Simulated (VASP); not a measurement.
# WSe2 (P6_3/mmc) in VASP: single point with PBE+D3(BJ)

Aim: the single point of WSe2 with PBE+D3(BJ).

Everything below comes from runs of VASP 6.6.1. Logs are shortened: lines on timing, memory, paths and dates and some standing lists are left out, and cuts for length are marked.

**What was measured.**

“Time-resolved XUV ARPES with tunable 24–33 eV laser pulses at 30 meV resolution”, 2019, pmc:6684652 reports, for a bulk crystal of WSe2: band gap 1.3 eV (indirect).

How close the calculation comes is told below.

## 1. The cell of the first run

Symmetry: P6_3/mmc, No. 194, hexagonal system. The conventional cell has a = 3.279 Å, b = 3.279 Å, c = 12.788 Å, α = 90.00°, β = 90.00°, γ = 120.00°. Within 3.3 Å of W (site symmetry -6m2) lie 6 Se at 2.53 Å and 6 W at 3.28 Å. Within 3.4 Å of Se (site symmetry 3m) lie 3 W at 2.53 Å and 7 Se at 3.28 to 3.37 Å.

## 2. Single point, PBE+D3(BJ)

Contents of INCAR:

```
SYSTEM = WSe2
PREC     = Accurate       ! precision mode
ENCUT    = 520            ! plane-wave cutoff, eV
EDIFF    = 1E-6           ! SCF threshold, eV
ISMEAR   = 0              ! smearing method
SIGMA    = 0.05           ! smearing width, eV
LREAL    = .FALSE.        ! projectors in reciprocal space
LASPH    = .TRUE.         ! aspherical terms in the spheres
NELM     = 80             ! most SCF steps
ALGO     = Normal         ! electronic algorithm
ISIF     = 2              ! what is computed and relaxed
LWAVE    = .FALSE.        ! write WAVECAR
LCHARG   = .TRUE.         ! write CHGCAR
GGA      = PE             ! functional
IVDW     = 12             ! dispersion correction
LELF     = .TRUE.         ! ELF
LVHAR    = .TRUE.       
NBANDS   = 35             ! bands
```

Contents of KPOINTS:

```
Automatic mesh
0
G
  9 9 2
  0 0 0
```

Contents of POSCAR:

```
WSe2
1.0
    3.2790216039      0.0000000000      0.0000000000
   -1.6395108019      2.8397160085      0.0000000000
    0.0000000000      0.0000000000     12.7878979243
W Se
2 4
Direct
    0.3333333333      0.6666666667      0.2500000000
    0.6666666667      0.3333333333      0.7500000000
    0.3333333333      0.6666666667      0.6182859564
    0.6666666667      0.3333333333      0.1182859564
    0.3333333333      0.6666666667      0.8817140436
    0.6666666667      0.3333333333      0.3817140436
```

Potentials or basis: VASP PAW PBE potentials, release 64 (W_sv, Se).

Launch:

```bash
$ cat potpaw_PBE.64/W_sv/POTCAR potpaw_PBE.64/Se/POTCAR > POTCAR
$ mpirun -np 1 vasp_std > vasp.out
```

OUTCAR:

```text
SYSTEM = WSe2
   PREC = Accurate
   ENCUT = 520
   EDIFF = 1E-6
   ISMEAR = 0
   LREAL = .FALSE.
   LASPH = .TRUE.
   NELM = 80
   ISIF = 2
   GGA = PE
   IVDW = 12
 IVDW          = 12

 ion  position               nearest neighbor table
   1  0.333  0.667  0.250-   4 2.53   6 2.53   4 2.53   6 2.53   4 2.53   6 2.53
   2  0.667  0.333  0.750-   3 2.53   5 2.53   3 2.53   5 2.53   3 2.53   5 2.53
   3  0.333  0.667  0.618-   2 2.53   2 2.53   2 2.53
   4  0.667  0.333  0.118-   1 2.53   1 2.53   1 2.53
   5  0.333  0.667  0.882-   2 2.53   2 2.53   2 2.53
   6  0.667  0.333  0.382-   1 2.53   1 2.53   1 2.53

  LATTYP: Found a hexagonal cell.
 ALAT       =     3.2790216039
 C/A-ratio  =     3.8999126779

  Lattice vectors:

 A1 = (   3.2790216039,   0.0000000000,   0.0000000000)
 A2 = (  -1.6395108019,   2.8397160085,   0.0000000000)
 A3 = (   0.0000000000,   0.0000000000,  12.7878979243)

Analysis of symmetry for initial positions (statically):
=====================================================================
 Subroutine PRICEL returns:
 Original cell was already a primitive cell.

 Routine SETGRP: Setting up the symmetry group for a
 hexagonal supercell.

 Subroutine GETGRP returns: Found 24 space group operations
 (whereof 12 operations were pure point group operations)
 out of a pool of 24 trial point group operations.

The static configuration has the point symmetry D_3d.
 The point group associated with its full space group is D_6h.

Analysis of symmetry for dynamics (positions and initial velocities):
=====================================================================
 Subroutine PRICEL returns:
 Original cell was already a primitive cell.

 Routine SETGRP: Setting up the symmetry group for a
 hexagonal supercell.

 Subroutine GETGRP returns: Found 24 space group operations
 (whereof 12 operations were pure point group operations)
 out of a pool of 24 trial point group operations.

The dynamic configuration has the point symmetry D_3d.
 The point group associated with its full space group is D_6h.

 Subroutine INISYM returns: Found 24 space group operations
 (whereof 12 operations are pure point group operations),
 and found     1 'primitive' translations

----------------------------------------------------------------------------------------

                                     Primitive cell

  volume of cell :     119.0744

  direct lattice vectors                    reciprocal lattice vectors
     3.279021604  0.000000000  0.000000000     0.304969018  0.176073945  0.000000000
    -1.639510802  2.839716008  0.000000000     0.000000000  0.352147890  0.000000000
     0.000000000  0.000000000 12.787897924     0.000000000  0.000000000  0.078198935

  length of vectors
     3.279021604  3.279021604 12.787897924     0.352147890  0.352147890  0.078198935

  position of ions in fractional coordinates (direct lattice)
     0.333333333  0.666666667  0.250000000
     0.666666667  0.333333333  0.750000000
     0.333333333  0.666666667  0.618285956
     0.666666667  0.333333333  0.118285956
     0.333333333  0.666666667  0.881714044
     0.666666667  0.333333333  0.381714044

  ion indices of the primitive-cell ions
   primitive index   ion index
                 1           1
                 2           2
                 3           3
                 4           4
                 5           5
                 6           6

----------------------------------------------------------------------------------------

 KPOINTS: Automatic mesh

Automatic generation of k-mesh.
 Grid dimensions read from file:
 generate k-points for:    9    9    2

 Generating k-lattice:

  Cartesian coordinates                     Fractional coordinates (reciprocal lattice)
     0.033885446  0.019563772  0.000000000     0.111111111  0.000000000  0.000000000
     0.000000000  0.039127543  0.000000000     0.000000000  0.111111111  0.000000000
     0.000000000  0.000000000  0.039099468     0.000000000  0.000000000  0.500000000

  Length of vectors
     0.039127543  0.039127543  0.039099468

  Shift w.r.t. Gamma in fractional coordinates (k-lattice)
     0.000000000  0.000000000  0.000000000

 Subroutine IBZKPT returns following result:
 ===========================================

 Found     24 irreducible k-points:

 Following reciprocal coordinates:
            Coordinates               Weight
  0.000000  0.000000  0.000000      1.000000
  0.111111 -0.000000  0.000000      6.000000
  0.222222  0.000000  0.000000      6.000000
  0.333333  0.000000  0.000000      6.000000
  0.444444  0.000000  0.000000      6.000000
  0.111111  0.111111  0.000000      6.000000
[... 16 lines left out ...]
  0.333333  0.222222  0.500000     12.000000
  0.333333  0.333333  0.500000      2.000000
   k-points           NKPTS =     24   k-points in BZ     NKDIM =     24   number of bands    NBANDS=     35
   number of dos      NEDOS =    301   number of ions     NIONS =      6
   total plane-waves  NPLWV =  55296
   dimension x,y,z NGX =    24 NGY =   24 NGZ =   96
   dimension x,y,z NGXF=    48 NGYF=   48 NGZF=  192
   ions per type =               2   4
   NGX,Y,Z   is equivalent  to a cutoff of  12.17, 12.17, 12.48 a.u.
   NGXF,Y,Z  is equivalent  to a cutoff of  24.34, 24.34, 24.96 a.u.
 SYSTEM =  WSe2
   PREC   = accura    normal or accurate (medium, high low for compatibility)
   ISTART =      0    job   : 0-new  1-cont  2-samecut
   ICHARG =      2    charge: 1-file 2-atom 10-const
   ISPIN  =      1    spin polarized calculation?
   LNONCOLLINEAR =      F non collinear calculations
   LSORBIT =      F    spin-orbit coupling
   LASPH  =      T    aspherical Exc in radial PAW
   ENCUT  =  520.0 eV  38.22 Ry    6.18 a.u.   6.10  6.10 23.78*2*pi/ulx,y,z
   NELM   =     80;   NELMIN=  2; NELMDL= -5     # of ELM steps
   EDIFF  = 0.1E-05   stopping-criterion for ELM
   LREAL  =      F    real-space projection
   EDIFFG = 0.1E-04   stopping-criterion for IOM
   NSW    =      0    number of steps for IOM
   IBRION =     -1    ionic relax: 0-MD 1-quasi-New 2-CG
   NFREE  =      0    steps in history (QN), initial steepest desc. (CG)
   ISIF   =      2    stress and relaxation
   ISYM   =      2    0-nonsym 1-usesym 2-fastsym
   POTIM  = 0.5000    time-step for ionic-motion
   TEBEG  =    0.0;   TEEND  =   0.0 temperature during run
   PSTRESS=    0.0 pullay stress
   NELECT =      52.0000    total number of electrons
   NUPDOWN=      -1.0000    fix difference up-down
   EMIN   =  10.00;   EMAX   =-10.00  energy-range for DOS
   EFERMI =   0.00;   METHOD = LEGACY
   ISMEAR =     0;   SIGMA  =   0.05  broadening in eV -4-tet -1-fermi 0-gaus
   EFERMI_NEDOS =   21; number of points for ismear=-14 and -15
   IALGO  =     38    algorithm
   IMIX   =      4    mixing-type and parameters
     AMIX     =   0.40;   BMIX     =  1.00
     AMIX_MAG =   1.60;   BMIX_MAG =  1.00
  volume/ion in A,a.u.               =      19.85       133.93
  Fermi-wavevector in a.u.,A,eV,Ry     =   1.242043  2.347120 20.989298  1.542670
  Thomas-Fermi vector in A             =   2.376414
   LORBIT       =      0    0 simple, 1 ext, 2 COOP (PROOUT), +10 PAW based schemes
   GGA     = PE    functional components
   LHFCALC =     F    Hartree Fock is set to
   AEXX    =    0.0000 exact exchange contribution
   IVDW    =    12    specifies the selected vdW correction
   LEPSILON=     F    determine dielectric tensor
   LRPA    =     F    only Hartree local field effects (RPA)
 non-spin polarized calculation
 Gauss-broadening in eV      SIGMA  =   0.05
  energy-cutoff  :      520.00
  volume of cell :      119.07
 maximum number of plane-waves:      3246
   NGX = 13   NGY = 13   NGZ = 47

 number of electron      51.9999988 magnetization

 Free energy of the ion-electron system (eV)
  ---------------------------------------------------
  ext. energy  EPLUGINS =         0.00000000
  ---------------------------------------------------
  free energy    TOTEN  =       -43.07734197 eV

  energy without entropy =      -43.07734197  energy(sigma->0) =      -43.07734197

 E-fermi :   6.9721     XC(G=0): -10.8979

 val. band max:        6.5251208725   @ k =   0.0000   0.0000   0.0000
 cond. band min:       7.5174540541   @ k =   0.2222   0.1111   0.0000
 fundamental gap:      0.9923331817
 Fermi energy:         6.9721296633

 k-point     1 :       0.0000    0.0000    0.0000
  band No.  band energies     occupation
      1     -67.8181      2.00000
      2     -67.8180      2.00000
      3     -32.0690      2.00000
      4     -32.0689      2.00000
      5     -31.9316      2.00000
      6     -31.9316      2.00000
[... 27 lines left out ...]
     34       9.4668      0.00000
     35      11.0795      0.00000

 k-point     2 :       0.1111   -0.0000    0.0000
  band No.  band energies     occupation
      1     -67.8168      2.00000
      2     -67.8168      2.00000
      3     -32.0635      2.00000
      4     -32.0635      2.00000
      5     -31.9601      2.00000
      6     -31.9601      2.00000
[... 27 lines left out ...]
     34       9.5668      0.00000
     35      12.0353      0.00000

 k-point     3 :       0.2222    0.0000    0.0000
  band No.  band energies     occupation
      1     -67.8136      2.00000
      2     -67.8136      2.00000
      3     -32.0498      2.00000
      4     -32.0498      2.00000
      5     -32.0315      2.00000
      6     -32.0315      2.00000
[... 27 lines left out ...]
     34      10.2103      0.00000
     35      12.8754      0.00000
[... 723 lines left out ...]
 k-point    23 :       0.3333    0.2222    0.5000
  band No.  band energies     occupation
      1     -67.8066      2.00000
      2     -67.8066      2.00000
      3     -32.1347      2.00000
      4     -32.1347      2.00000
      5     -32.0443      2.00000
      6     -32.0443      2.00000
[... 27 lines left out ...]
     34      10.7673      0.00000
     35      12.1918      0.00000

 k-point    24 :       0.3333    0.3333    0.5000
  band No.  band energies     occupation
      1     -67.8060      2.00000
      2     -67.8060      2.00000
      3     -32.1102      2.00000
      4     -32.1102      2.00000
      5     -32.0862      2.00000
      6     -32.0862      2.00000
[... 27 lines left out ...]
     34      10.8500      0.00000
     35      12.7448      0.00000

------------------------ aborting loop because EDIFF is reached ----------------------------------------

 Edisp (eV)   -2.85302

 E8    (eV) :    -1.2725

  FORCE on cell =-STRESS in cart. coord.  units (eV):
  Direction    XX          YY          ZZ          XY          YZ          ZX
  --------------------------------------------------------------------------------------
  -------------------------------------------------------------------------------------
  Total       0.20841     0.20841     0.29996     0.00000     0.00000     0.00000
  in kB       2.80423     2.80423     4.03608     0.00000     0.00000     0.00000
  external pressure =        3.21 kB  Pullay stress =        0.00 kB

 VOLUME and BASIS-vectors are now :
 -----------------------------------------------------------------------------
  energy-cutoff  :      520.00
  volume of cell :      119.07
      direct lattice vectors                 reciprocal lattice vectors
     3.279021604  0.000000000  0.000000000     0.304969018  0.176073945  0.000000000
    -1.639510802  2.839716008  0.000000000     0.000000000  0.352147890  0.000000000
     0.000000000  0.000000000 12.787897924     0.000000000  0.000000000  0.078198935

 POSITION                                       TOTAL-FORCE (eV/Angst)
 -----------------------------------------------------------------------------------
     -0.00000      1.89314      3.19697        -0.000000     -0.000000      0.000000
      1.63951      0.94657      9.59092         0.000000      0.000000      0.000000
     -0.00000      1.89314      7.90658         0.000000     -0.000000     -0.047668
      1.63951      0.94657      1.51263         0.000000      0.000000     -0.047668
     -0.00000      1.89314     11.27527         0.000000     -0.000000      0.047668
      1.63951      0.94657      4.88132        -0.000000      0.000000      0.047668
 -----------------------------------------------------------------------------------
    total drift:                                0.000000     -0.000000      0.000000

  FREE ENERGIE OF THE ION-ELECTRON SYSTEM (eV)
  ---------------------------------------------------
  free  energy   TOTEN  =       -45.9303577082 eV

  energy  without entropy=      -45.9303577082  energy(sigma->0) =      -45.93035771
```

Run time: 42 s. Hardware: 1 thread of Intel Xeon 6975P-C (Granite Rapids), shared host; peak memory 0.27 GiB.

What came out:

* Free energy: -45.9304 eV
* Pressure: 0.3 GPa
* Largest force: 0.048 eV/Å
* Band gap on the k mesh: 0.99 eV (least direct gap 1.56 eV)
* Dispersion energy per atom: -0.476 eV

Forces on the atoms (eV/Å):
```
W    0.000  0.000  0.000
W    0.000  0.000  0.000
Se   0.000  0.000 -0.048
Se   0.000  0.000 -0.048
Se   0.000  0.000  0.048
Se   0.000  0.000  0.048
```

Levels at points of the mesh, in eV from the valence-band top:
```tsv
k point	band 22	band 23	band 24	band 25	band 26	band 27	band 28	band 29	band 30	band 31
(0.00, 0.00, 0.00)	-1.46	-1.46	-1.20	-0.96	0.00	2.63	2.63	2.68	2.68	2.69
(0.00, 0.00, 0.50)	-1.50	-1.50	-1.50	-0.20	-0.20	2.63	2.63	2.63	2.63	2.84
```

Caveat: spin-orbit coupling is left out, which moves the levels of the heavy elements.

## 3. Against experiment

Step 2. Measured gap of WSe2: 1.3 eV (indirect; “Time-resolved XUV ARPES with tunable 24–33 eV laser pulses at 30 meV resolution”, 2019, pmc:6684652). This calculation gives 0.99 eV (-0.31 eV). Spin-orbit coupling on Se, W is left out. The value is that of PBE+D3(BJ) on a finite k mesh, which can miss the band edges, without temperature or zero-point motion. Semilocal functionals fall short of measured gaps as a rule.
